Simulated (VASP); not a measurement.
A run of VASP 6.6.1 is set up as follows.

INCAR

```
  ALGO = Normal
  EDIFF = 1E-8
  ENCUT = 500
  GGA = PE
  GGA_COMPAT = False
  IBRION = 8
  ISIF = 2
  ISMEAR = -1
  ISPIN = 2
  LASPH = True
  LCHARG = False
  LORBIT = 11
  LREAL = False
  LWAVE = False
  MAGMOM = 1
  NELM = 200
  NSW = 1
  PREC = Accurate
  SIGMA = 0.1
```

The input KPOINTS:

```
k-points
0
Gamma
  12 12 12
```

POSCAR

```
H
1.0
    3.0000000000      0.0000000000      0.0000000000
    0.0000000000      3.0000000000      0.0000000000
    0.0000000000      0.0000000000      3.0000000000
H
1
Direct
    0.0000000000      0.0000000000      0.0000000000
```

Potentials or basis: VASP PAW PBE potentials, release 64 (H).

Run with:

```console
$ cat potpaw_PBE.64/H/POTCAR > POTCAR
$ mpirun -np 1 vasp_std > vasp.out
```

Q: What does it give for the site moments?

A: H +0.39 μB.

Q: What does it give for the net moment?

A: 1.00 μB per cell.

Caveat: the nearest neighbours stand farther apart than a usual bond.

The PBE phonon run behind this took 54 s of wall time on one MPI rank of Intel Xeon 8481C. The host was shared with other jobs.
